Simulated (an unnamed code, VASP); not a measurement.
**Mg5O in VASP and in the unnamed code**

The input INCAR:

```
PREC = Accurate
ENCUT = 600
EDIFF = 1E-6
ISMEAR = 0
SIGMA = 0.1
LREAL = F
LASPH = T
NELM = 150
ALGO = Normal
ISIF = 3
LWAVE = F
LCHARG = F
ISPIN = 2
MAGMOM = 0 0 0 0 0 1
LORBIT = 11
GGA = PE
IBRION = 2
NSW = 90
EDIFFG = -0.04
```

KPOINTS

```
Automatic mesh
0
Gamma
  4 4 4
```

POSCAR

```
Mg5O
1.0
    0.0000000000      3.5748630900      3.5748630900
    3.5748630900      0.0000000000      3.5748630900
    3.5748630900      3.5748630900      0.0000000000
Mg O
5 1
Direct
    0.1250000000      0.6250000000      0.6250000000
    0.6250000000      0.6250000000      0.6250000000
    0.6250000000      0.1250000000      0.6250000000
    0.6250000000      0.6250000000      0.1250000000
    0.2500000000      0.2500000000      0.2500000000
    0.0000000000      0.0000000000      0.0000000000
```

Input for the unnamed code:

```yaml
crystal:
  lattice:
    - [0.0, 3.57486309, 3.57486309]
    - [3.57486309, 0.0, 3.57486309]
    - [3.57486309, 3.57486309, 0.0]
  atoms:
    - { symbol: Mg, position: [0.125, 0.625, 0.625] }
    - { symbol: Mg, position: [0.625, 0.625, 0.625] }
    - { symbol: Mg, position: [0.625, 0.125, 0.625] }
    - { symbol: Mg, position: [0.625, 0.625, 0.125] }
    - { symbol: Mg, position: [0.25, 0.25, 0.25] }
    - { symbol: O, position: [0.0, 0.0, 0.0], spin: 1.0 }
basis:
  ecutwfc: 420
kpoints:
  mp_grid: { grid: [4, 4, 4] }
hamiltonian:
  xc: pbe
scf:
  occupations: { method: gaussian, width: 0.1 }
  lower_state_search: "off"
output:
  forces: true
  stress: true
  eigenvalues: true
  populations: true
magnetization:
  spin_polarized: true
relax:
  adjacent_minimum: "off"
  f_tol: 0.04
  max_steps: 70
  cell: { stress_tol: 0.4 }
```

Change from the starting cell: species swapped into the ErCu5 type (F-43m, No. 216).

Alike in both runs: task relaxation of cell and atoms; functional PBE; k mesh 4 × 4 × 4; occupations gaussian, width 0.1 eV; collinear spin.

```csv
,VASP,unnamed code
version,VASP 6.6.1,unnamed code
potentials or method,"VASP PAW PBE potentials, release 64 (Mg, O), cutoff 600 eV","scalar-relativistic, plane waves, PAW"
valence electrons in the cell,16,56
```

The unnamed code gave:

| Property | Result |
| --- | --- |
| gap on the k mesh at the Fermi level, each at its own relaxed structure (eV) | none |
| net moment per atom (μB) | 0.24 |
| size of the moment on the site where the two differ most (μB) | 0.62 |
| relaxed volume (Å³/atom) | 21.76 |
| relaxed cell length with the largest relative difference (Å) | 5.694 |

Problem. Which values does VASP return?

Solution. gap on the k mesh at the Fermi level, each at its own relaxed structure (eV): none; net moment per atom (μB): 0.00; size of the moment on the site where the two differ most (μB): 0.00; relaxed volume (Å³/atom): 21.81; relaxed cell length with the largest relative difference (Å): 5.699.

The net moments are unlike, so the other rows may belong to different states. Site moments also hang on the region over which each program counts them. A gap of «none» marks a metal or a gap that the smearing closes. VASP's potentials hold 16 valence electrons a cell and the unnamed code's 56, so a difference there can come from the potentials and not from the codes.

The k mesh is coarse, so the values compare programs but aren't converged. Noted on VASP's run: the volume moved by over 15 %.

How long it took:

- unnamed code: 50 s of wall time on 1 thread of an Intel Xeon Platinum 8259CL (Skylake/Cascade Lake), started by `dft run input.yaml --threads 1 --pin off --max-ram 2560MiB --backend cpu --events-out ev --progress --plain --runs-dir out`.

Each run was timed once on a shared host, so it is rough. The unnamed code's time covers its whole relaxation, of 8 steps. The unnamed code was a development build.
